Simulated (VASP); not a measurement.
Set up this calculation in VASP 6.6.1, as the native input.

```yaml
Task: single point
Functional: r2SCAN
Potentials_or_basis: VASP PAW PBE potentials, release 64 (Fe, Co)
Cutoff: 520 eV
k_mesh: 5 × 5 × 7
Occupations: gaussian, width 0.05 eV
Spin: collinear spin, ferromagnetic start
Starting_moments: "[2.96, 3.16, 3.16, 2.11] μB"
Dipole_correction: no
Further_INCAR_settings: ALGO = Normal; EDIFF = 1e-07; NBANDS = 28
```

Fe3Co:

```xyz
4
Lattice="4.0236 0.0000 0.0000 0.0000 4.0236 0.0000 0.0000 0.0000 2.8277" Properties=species:S:1:pos:R:3 pbc="T T T"
Fe    2.0118    2.0118    0.0000
Fe    2.0118    0.0000    1.4139
Fe    0.0000    2.0118    1.4139
Co    0.0000    0.0000    0.0000
```

These files were run (other wordings do the same):

POSCAR

```
Fe3Co
1.0
    4.0235794450      0.0000000000      0.0000000000
    0.0000000000      4.0235794450      0.0000000000
    0.0000000000      0.0000000000      2.8277051700
Fe Co
3 1
Direct
    0.5000000000      0.5000000000      0.0000000000
    0.5000000000      0.0000000000      0.5000000000
    0.0000000000      0.5000000000      0.5000000000
    0.0000000000      0.0000000000      0.0000000000
```

INCAR.step1

```
SYSTEM = Fe3Co
PREC = Accurate
ENCUT = 520
ISMEAR = 0
SIGMA = 0.05
LREAL = .False.
LASPH = .True.
NELM = 150
ISPIN = 2
MAGMOM = 2.96 3.16 3.16 2.11
LMAXMIX = 4
NBANDS = 28
GGA = PE
ALGO = Normal
EDIFF = 1E-4
LWAVE = .True.
LCHARG = .False.
```

INCAR.step2

```
SYSTEM = Fe3Co
PREC = Accurate
ENCUT = 520
EDIFF = 1E-7
ISMEAR = 0
SIGMA = 0.05
LREAL = .False.
LASPH = .True.
NELM = 150
ALGO = Normal
ISIF = 2
LWAVE = .False.
LCHARG = .False.
ISPIN = 2
MAGMOM = 2.96 3.16 3.16 2.11
LORBIT = 11
LMAXMIX = 4
METAGGA = R2SCAN
LMIXTAU = .True.
NBANDS = 28
ISTART = 1
```

KPOINTS

```
Automatic mesh
0
Gamma
  5 5 7
  0 0 0
```

Potentials or basis: VASP PAW PBE potentials, release 64 (Fe, Co).

Launch:

```sh
$ cat potpaw_PBE.64/Fe/POTCAR potpaw_PBE.64/Co/POTCAR > POTCAR
$ cp INCAR.step1 INCAR
$ mpirun -np 1 vasp_std > vasp.out
$ cp INCAR.step2 INCAR
$ mpirun -np 1 vasp_std > vasp.out
```

Results of the run:

The pressure is 0.1 GPa. The net moment is 9.78 μB per cell and the site moments are Fe +2.61, +2.80 (each value once); Co +1.82 μB. The valence electrons inside the program's atomic spheres are Fe 7.27, 7.21 (each value once); Co 8.28.

Caveat: the PAW data sets were made with another functional, which shifts forces and pressure a little.

It took 6.9 min on 1 thread of Intel Xeon 8259CL, on a shared host, peak memory 0.18 GiB.
